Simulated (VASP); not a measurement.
# Cr: single point with revPBE

The system is Cr.

```xyz
1
Lattice="2.3832 0.0000 0.0000 0.0000 2.3832 0.0000 0.0000 0.0000 2.3832" Properties=species:S:1:pos:R:3 pbc="T T T"
Cr    0.0000    0.0000    0.0000
```

This cell differs from its parent crystal: volume scaled by 1.04.

| Property | Result |
| --- | --- |
| Program | VASP 6.6.1 |
| Task | single point |
| Functional | revPBE |
| Potentials or basis | VASP PAW PBE potentials, release 64 (Cr_pv) |
| Cutoff | 520 eV |
| k mesh | 15 × 15 × 15 |
| Occupations | fermi-dirac, width 0.1 eV |
| Spin | no spin polarisation |
| Dipole correction | no |
| Further INCAR settings | ALGO = Normal; EDIFF = 1e-06; NBANDS = 12 |

```
Pressure               : -6.1 GPa
Band gap on the k mesh : zero (band 6 reaches 9.99 eV, above the bottom of band 7 at 8.40 eV)
```

Levels at points of the mesh, in eV from the Fermi level:
```csv
k point,band 4,band 5,band 6,band 7,band 8,band 9
"(0.00, 0.00, 0.00)",-7.13,-2.94,-2.94,2.31,2.31,2.31
```

Run time: 10 s on 1 thread of Intel(R) Xeon(R) Platinum 8259CL CPU @ 2.50GHz (Skylake/Cascade Lake), with other jobs on the host, peak memory 0.13 GiB.

Caveat: the PAW data sets were made with another functional, which shifts forces and pressure a little; the run has no spin polarisation. Spin polarisation is off, so any magnetic state and its effect on volume and gap are missing.
